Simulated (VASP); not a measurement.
# KAl3Pb2 in VASP: a series of runs

The runs below take KAl3Pb2 through single point, with PBE.

Program: VASP 6.6.1. These are calculated values, not measurements. Logs are shortened: lines on timing, memory, paths and dates and some standing lists are left out, and cuts for length are marked.

### 1 The cell of the first run

The typed cell holds 6 atoms: a = 6.216 Å, b = 6.216 Å, c = 4.960 Å, α = 90.00°, β = 90.00°, γ = 120.00°.

The cell was generated, and may not be a known phase.

### 2 Single point, PBE

File INCAR:

```
SYSTEM = KAl3Pb2
ALGO = Normal
EDIFF = 1E-6
ENCUT = 500
GGA = PE
GGA_COMPAT = .FALSE.
ISIF = 2
ISMEAR = 0
LASPH = .TRUE.
LCHARG = .TRUE.
LELF = .TRUE.
LREAL = .FALSE.
LVHAR = .TRUE.
LWAVE = .FALSE.
NBANDS = 32
NELM = 120
PREC = Accurate
SIGMA = 0.2
```

File KPOINTS:

```
k-points
0
G
  3 3 3
  0 0 0
```

File POSCAR:

```
KAl3Pb2
1.0
    6.2161463424      0.0000000000      0.0000000000
   -3.1080731712      5.3833406461      0.0000000000
    0.0000000000      0.0000000000      4.9598679244
K Al Pb
1 3 2
Direct
    0.0000000000      0.0000000000      0.5000000000
    0.5000000000      0.0000000000      0.0000000000
    0.0000000000      0.5000000000      0.0000000000
    0.5000000000      0.5000000000      0.0000000000
    0.6666666667      0.3333333333      0.4996526732
    0.3333333333      0.6666666667      0.5003473268
```

Potentials or basis: VASP PAW PBE potentials, release 64 (K_sv, Al, Pb_d).

Run with:

```sh
$ cat potpaw_PBE.64/K_sv/POTCAR potpaw_PBE.64/Al/POTCAR potpaw_PBE.64/Pb_d/POTCAR > POTCAR
$ mpirun -np 1 vasp_std > vasp.out
```

OUTCAR:

```text
SYSTEM = KAl3Pb2
   EDIFF = 1E-6
   ENCUT = 500
   GGA = PE
   ISIF = 2
   ISMEAR = 0
   LASPH = .TRUE.
   LREAL = .FALSE.
   NELM = 120
   PREC = Accurate

 ion  position               nearest neighbor table
   1  0.000  0.000  0.500-   5 3.59   6 3.59   6 3.59   5 3.59   5 3.59   6 3.59
   2  0.500  0.000  0.000-   5 3.06   6 3.06   6 3.06   5 3.06   4 3.11   3 3.11   4 3.11   3 3.11

   3  0.000  0.500  0.000-   5 3.06   6 3.06   6 3.06   5 3.06   2 3.11   2 3.11   4 3.11   4 3.11

   4  0.500  0.500  0.000-   5 3.06   6 3.06   6 3.06   5 3.06   2 3.11   2 3.11   3 3.11   3 3.11

   5  0.667  0.333  0.500-   2 3.06   3 3.06   4 3.06   2 3.06   3 3.06   4 3.06   1 3.59   1 3.59
                             1 3.59   6 3.59   6 3.59   6 3.59
   6  0.333  0.667  0.500-   2 3.06   3 3.06   4 3.06   2 3.06   3 3.06   4 3.06   1 3.59   1 3.59
                             1 3.59   5 3.59   5 3.59   5 3.59

  LATTYP: Found a hexagonal cell.
 ALAT       =     6.2161463424
 C/A-ratio  =     0.7979007654

  Lattice vectors:

 A1 = (   6.2161463424,   0.0000000000,   0.0000000000)
 A2 = (  -3.1080731712,   5.3833406461,   0.0000000000)
 A3 = (   0.0000000000,   0.0000000000,   4.9598679244)

Analysis of symmetry for initial positions (statically):
=====================================================================
 Subroutine PRICEL returns:
 Original cell was already a primitive cell.

 Routine SETGRP: Setting up the symmetry group for a
 hexagonal supercell.

 Subroutine GETGRP returns: Found 12 space group operations
 (whereof 12 operations were pure point group operations)
 out of a pool of 24 trial point group operations.

The static configuration has the point symmetry D_3d.

Analysis of symmetry for dynamics (positions and initial velocities):
=====================================================================
 Subroutine PRICEL returns:
 Original cell was already a primitive cell.

 Routine SETGRP: Setting up the symmetry group for a
 hexagonal supercell.

 Subroutine GETGRP returns: Found 12 space group operations
 (whereof 12 operations were pure point group operations)
 out of a pool of 24 trial point group operations.

The dynamic configuration has the point symmetry D_3d.

 Subroutine INISYM returns: Found 12 space group operations
 (whereof 12 operations are pure point group operations),
 and found     1 'primitive' translations

----------------------------------------------------------------------------------------

                                     Primitive cell

  volume of cell :     165.9752

  direct lattice vectors                    reciprocal lattice vectors
     6.216146342  0.000000000  0.000000000     0.160871374  0.092879131  0.000000000
    -3.108073171  5.383340646  0.000000000     0.000000000  0.185758262  0.000000000
     0.000000000  0.000000000  4.959867924     0.000000000  0.000000000  0.201618272

  length of vectors
     6.216146342  6.216146342  4.959867924     0.185758262  0.185758262  0.201618272

  position of ions in fractional coordinates (direct lattice)
     0.000000000  0.000000000  0.500000000
     0.500000000  0.000000000  0.000000000
     1.000000000  0.500000000  0.000000000
     0.500000000  0.500000000  0.000000000
     0.666666667  0.333333333  0.499652673
     0.333333333  0.666666667  0.500347327

  ion indices of the primitive-cell ions
   primitive index   ion index
                 1           1
                 2           2
                 3           3
                 4           4
                 5           5
                 6           6

----------------------------------------------------------------------------------------

 KPOINTS: k-points

Automatic generation of k-mesh.
 Grid dimensions read from file:
 generate k-points for:    3    3    3

 Generating k-lattice:

  Cartesian coordinates                     Fractional coordinates (reciprocal lattice)
     0.053623791  0.030959710  0.000000000     0.333333333 -0.000000000  0.000000000
     0.000000000  0.061919421  0.000000000     0.000000000  0.333333333  0.000000000
     0.000000000  0.000000000  0.067206091     0.000000000  0.000000000  0.333333333

  Length of vectors
     0.061919421  0.061919421  0.067206091

  Shift w.r.t. Gamma in fractional coordinates (k-lattice)
     0.000000000  0.000000000  0.000000000

 Subroutine IBZKPT returns following result:
 ===========================================

 Found      7 irreducible k-points:

 Following reciprocal coordinates:
            Coordinates               Weight
  0.000000  0.000000  0.000000      1.000000
  0.333333  0.000000  0.000000      6.000000
  0.333333  0.333333  0.000000      2.000000
  0.000000  0.000000  0.333333      2.000000
  0.333333  0.000000  0.333333      6.000000
  0.000000  0.333333  0.333333      6.000000
  0.333333  0.333333  0.333333      4.000000
   k-points           NKPTS =      7   k-points in BZ     NKDIM =      7   number of bands    NBANDS=     32
   number of dos      NEDOS =    301   number of ions     NIONS =      6
   total plane-waves  NPLWV =  82944
   dimension x,y,z NGX =    48 NGY =   48 NGZ =   36
   dimension x,y,z NGXF=    96 NGYF=   96 NGZF=   72
   ions per type =               1   3   2
   NGX,Y,Z   is equivalent  to a cutoff of  12.84, 12.84, 12.07 a.u.
   NGXF,Y,Z  is equivalent  to a cutoff of  25.67, 25.67, 24.13 a.u.
 SYSTEM =  KAl3Pb2
   PREC   = accura    normal or accurate (medium, high low for compatibility)
   ISTART =      0    job   : 0-new  1-cont  2-samecut
   ICHARG =      2    charge: 1-file 2-atom 10-const
   ISPIN  =      1    spin polarized calculation?
   LNONCOLLINEAR =      F non collinear calculations
   LSORBIT =      F    spin-orbit coupling
   LASPH  =      T    aspherical Exc in radial PAW
   ENCUT  =  500.0 eV  36.75 Ry    6.06 a.u.  11.33 11.33  9.04*2*pi/ulx,y,z
   NELM   =    120;   NELMIN=  2; NELMDL= -5     # of ELM steps
   EDIFF  = 0.1E-05   stopping-criterion for ELM
   LREAL  =      F    real-space projection
   EDIFFG = 0.1E-04   stopping-criterion for IOM
   NSW    =      0    number of steps for IOM
   IBRION =     -1    ionic relax: 0-MD 1-quasi-New 2-CG
   NFREE  =      0    steps in history (QN), initial steepest desc. (CG)
   ISIF   =      2    stress and relaxation
   ISYM   =      2    0-nonsym 1-usesym 2-fastsym
   POTIM  = 0.5000    time-step for ionic-motion
   TEBEG  =    0.0;   TEEND  =   0.0 temperature during run
   PSTRESS=    0.0 pullay stress
   NELECT =      46.0000    total number of electrons
   NUPDOWN=      -1.0000    fix difference up-down
   EMIN   =  10.00;   EMAX   =-10.00  energy-range for DOS
   EFERMI =   0.00;   METHOD = LEGACY
   ISMEAR =     0;   SIGMA  =   0.20  broadening in eV -4-tet -1-fermi 0-gaus
   EFERMI_NEDOS =   21; number of points for ismear=-14 and -15
   IALGO  =     38    algorithm
   IMIX   =      4    mixing-type and parameters
     AMIX     =   0.40;   BMIX     =  1.00
     AMIX_MAG =   1.60;   BMIX_MAG =  1.00
  volume/ion in A,a.u.               =      27.66       186.68
  Fermi-wavevector in a.u.,A,eV,Ry     =   1.067365  2.017028 15.500689  1.139268
  Thomas-Fermi vector in A             =   2.202979
   LORBIT       =      0    0 simple, 1 ext, 2 COOP (PROOUT), +10 PAW based schemes
   GGA     = PE    functional components
   LHFCALC =     F    Hartree Fock is set to
   AEXX    =    0.0000 exact exchange contribution
   IVDW    =     0    specifies the selected vdW correction
   LEPSILON=     F    determine dielectric tensor
   LRPA    =     F    only Hartree local field effects (RPA)
 non-spin polarized calculation
 Gauss-broadening in eV      SIGMA  =   0.20
  energy-cutoff  :      500.00
  volume of cell :      165.98
 maximum number of plane-waves:      4224
 NGX is ok and might be reduce to    48
   NGX = 23   NGY = 23   NGZ = 19

 number of electron      45.9999990 magnetization

 Free energy of the ion-electron system (eV)
  ---------------------------------------------------
  ext. energy  EPLUGINS =         0.00000000
  ---------------------------------------------------
  free energy    TOTEN  =       -18.57106632 eV

  energy without entropy =      -18.50925589  energy(sigma->0) =      -18.54016111

 E-fermi :   4.7603     XC(G=0):  -9.0516

 val. band max:        4.7088311885   @ k =   0.0000   0.3333   0.3333
 cond. band min:       4.8489927247   @ k =   0.3333   0.3333   0.0000
 fundamental gap:      0.1401615362
 Fermi energy:         4.7603222970

 k-point     1 :       0.0000    0.0000    0.0000
  band No.  band energies     occupation
      1     -25.9799      2.00000
      2     -12.0099      2.00000
      3     -12.0047      2.00000
      4     -12.0047      2.00000
      5     -11.9930      2.00000
      6     -11.9930      2.00000
[... 24 lines left out ...]
     31       8.6918      0.00000
     32       8.9931      0.00000

 k-point     2 :       0.3333    0.0000    0.0000
  band No.  band energies     occupation
      1     -25.9798      2.00000
      2     -12.0377      2.00000
      3     -12.0347      2.00000
      4     -12.0052      2.00000
      5     -11.9966      2.00000
      6     -11.9831      2.00000
[... 24 lines left out ...]
     31       8.3256      0.00000
     32       9.7269      0.00000

 k-point     3 :       0.3333    0.3333    0.0000
  band No.  band energies     occupation
      1     -25.9798      2.00000
      2     -12.0587      2.00000
      3     -12.0123      2.00000
      4     -12.0123      2.00000
      5     -12.0007      2.00000
      6     -11.9632      2.00000
[... 24 lines left out ...]
     31       8.7858      0.00000
     32       9.5535      0.00000

 k-point     4 :       0.0000    0.0000    0.3333
  band No.  band energies     occupation
      1     -25.9795      2.00000
      2     -12.0042      2.00000
      3     -12.0042      2.00000
      4     -11.9993      2.00000
      5     -11.9993      2.00000
      6     -11.9947      2.00000
[... 24 lines left out ...]
     31      10.7698      0.00000
     32      10.7698      0.00000

 k-point     5 :       0.3333    0.0000    0.3333
  band No.  band energies     occupation
      1     -25.9794      2.00000
      2     -12.0371      2.00000
      3     -12.0323      2.00000
      4     -12.0032      2.00000
      5     -11.9951      2.00000
      6     -11.9891      2.00000
[... 24 lines left out ...]
     31       8.9616      0.00000
     32      10.4306      0.00000

 k-point     6 :       0.0000    0.3333    0.3333
  band No.  band energies     occupation
      1     -25.9794      2.00000
      2     -12.0371      2.00000
      3     -12.0323      2.00000
      4     -12.0032      2.00000
      5     -11.9951      2.00000
      6     -11.9891      2.00000
[... 24 lines left out ...]
     31       8.9619      0.00000
     32      10.4306      0.00000

 k-point     7 :       0.3333    0.3333    0.3333
  band No.  band energies     occupation
      1     -25.9793      2.00000
      2     -12.0580      2.00000
      3     -12.0077      2.00000
      4     -12.0072      2.00000
      5     -12.0072      2.00000
      6     -11.9679      2.00000
[... 24 lines left out ...]
     31       8.7052      0.00000
     32       9.8442      0.00000

------------------------ aborting loop because EDIFF is reached ----------------------------------------

  FORCE on cell =-STRESS in cart. coord.  units (eV):
  Direction    XX          YY          ZZ          XY          YZ          ZX
  --------------------------------------------------------------------------------------
  -------------------------------------------------------------------------------------
  Total       -0.0435325     -0.0435325     -0.0381239      0.0000000      0.0000000      0.0000000
  in kB       -0.4202242     -0.4202242     -0.3680148      0.0000000      0.0000000      0.0000000
  external PRESSURE =      -0.4028211 kB  Pullay stress =       0.0000000 kB

 VOLUME and BASIS-vectors are now :
 -----------------------------------------------------------------------------
  energy-cutoff  :      500.00
  volume of cell :      165.98
      direct lattice vectors                 reciprocal lattice vectors
     6.216146342  0.000000000  0.000000000     0.160871374  0.092879131  0.000000000
    -3.108073171  5.383340646  0.000000000     0.000000000  0.185758262  0.000000000
     0.000000000  0.000000000  4.959867924     0.000000000  0.000000000  0.201618272

 POSITION                                       TOTAL-FORCE (eV/Angst)
 -----------------------------------------------------------------------------------
      0.00000      0.00000      2.47993        -0.000000      0.000000     -0.000000
      3.10807      0.00000      0.00000        -0.000000      0.000000     -0.000000
     -1.55404      2.69167      0.00000        -0.000000      0.000000     -0.000000
      1.55404      2.69167      0.00000        -0.000000      0.000000     -0.000000
      3.10807      1.79445      2.47821         0.000000     -0.000000      0.004340
     -0.00000      3.58889      2.48166        -0.000000      0.000000     -0.004340
 -----------------------------------------------------------------------------------
    total drift:                               -0.000000      0.000000     -0.000000

  FREE ENERGIE OF THE ION-ELECTRON SYSTEM (eV)
  ---------------------------------------------------
  free  energy   TOTEN  =       -18.5710663227 eV

  energy  without entropy=      -18.5092558897  energy(sigma->0) =      -18.54016111
```

Wall time 51 s (1 thread of Intel Xeon 8481C, shared host); peak memory 0.28 GiB.

What came out:

```
Free energy            : -18.5711 eV
Pressure               : 0.0 GPa
Largest force          : 0.004 eV/Å
Band gap on the k mesh : zero (bands 23 and 24 overlap by 1.93 eV)
```

Forces on the atoms (eV/Å):
```
K    0.000  0.000  0.000
Al   0.000  0.000  0.000
Al   0.000  0.000  0.000
Al   0.000  0.000  0.000
Pb   0.000  0.000  0.004
Pb   0.000  0.000 -0.004
```

Caveat: the k points lie up to 0.42 Å⁻¹ apart, too coarse for converged energies and pressures of a metal; spin-orbit coupling is left out, which moves the levels of the heavy elements.

(Part 1 of 2 ends here.)

The gap in the log of VASP goes by the Fermi energy; the results here count the filled bands.